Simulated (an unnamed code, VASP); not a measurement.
**CdTeH2: VASP beside the unnamed code**

File INCAR:

```
SYSTEM = CdTeH2
PREC = Accurate
ENCUT = 400
EDIFF = 1E-6
ISMEAR = 0
SIGMA = 0.05
LREAL = .FALSE.
LASPH = .TRUE.
NELM = 120
ALGO = Normal
ISIF = 2
LWAVE = .FALSE.
LCHARG = .TRUE.
LDIPOL = .TRUE.
IDIPOL = 3
DIPOL = 0.5 0.5 0.258
GGA = PE
IVDW = 12
LELF = .TRUE.
LVHAR = .TRUE.
LVACPOTAV = .TRUE.
NBANDS = 18
GGA_COMPAT = .FALSE.
NELMDL = -8
```

Contents of KPOINTS:

```
Automatic mesh
0
G
  6 6 1
  0 0 0
```

File POSCAR:

```
CdTeH2
1.0
    4.6795477151      0.0000000000      0.0000000000
   -2.3397738575      4.0526071995      0.0000000000
    0.0000000000      0.0000000000     18.5299487853
Cd Te H
1 1 2
Direct
    0.3333333333      0.6666666667      0.2444663414
    0.6666666667      0.3333333333      0.2158667596
   -0.1634750094      0.1634750094      0.2860206926
    0.1634750094     -0.1634750094      0.2860206926
```

Input for the unnamed code:

```yaml
crystal:
  lattice:
    - [4.6795477151, 0.0, 0.0]
    - [-2.3397738575, 4.0526071995, 0.0]
    - [0.0, 0.0, 18.5299487853]
  atoms:
    - { symbol: Cd, position: [0.3333333333, 0.6666666667, 0.2444663414] }
    - { symbol: Te, position: [0.6666666667, 0.3333333333, 0.2158667596] }
    - { symbol: H, position: [-0.1634750094, 0.1634750094, 0.2860206926] }
    - { symbol: H, position: [0.1634750094, -0.1634750094, 0.2860206926] }
basis:
  ecutwfc: 420
kpoints:
  mp_grid: { grid: [6, 6, 1] }
hamiltonian:
  xc: pbe
  pseudopotentials: { kind: paw, paw: { folder: soft_1 } }
  dispersion: d3bj
scf:
  occupations: { method: gaussian, width: 0.05 }
output:
  forces: true
  eigenvalues: true
efield:
  axis: 3
  dipole_correction: true
  ramp_width: 0.04
```

Alike in both runs: task single point; functional PBE; dispersion D3(BJ); k mesh 6 × 6 × 1; occupations gaussian, width 0.05 eV; no spin polarisation.

|  | VASP | unnamed code |
| --- | --- | --- |
| version | VASP 6.6.1 | unnamed code |
| potentials or method | VASP PAW PBE potentials, release 64 (Cd, Te, H), cutoff 400 eV | scalar-relativistic, plane waves, PAW |
| valence electrons in the cell | 20 | 38 |

The unnamed code gave:

```
gap on the k mesh at the Fermi level (eV) : 0.16
least direct gap on the mesh (eV)         : 0.73
rms of the force components (eV/Å)        : 1.207
```

Problem. What did VASP give for the same quantities?

Solution. gap on the k mesh at the Fermi level (eV): 0.13; least direct gap on the mesh (eV): 0.71; rms of the force components (eV/Å): 1.240.

Atom by atom the forces differ by 0.045 eV/Å (rms over components). VASP's potentials hold 20 valence electrons a cell and the unnamed code's 38, so a difference there can come from the potentials and not from the codes.

Neither program's run includes spin-orbit coupling.

Run times:

- unnamed code: 8.4 s of wall time on 1 thread of an Intel Xeon Platinum 8259CL (Skylake/Cascade Lake), started by `dft run input.yaml --threads 1 --pin off --max-ram 3072MiB --backend cpu --events-out ev --progress --plain --runs-dir out`.

Each run was timed once on a host shared with other jobs, which can slow it. A time includes anything else that the run computed. The unnamed code was a development build. These times show the scale of the cost.
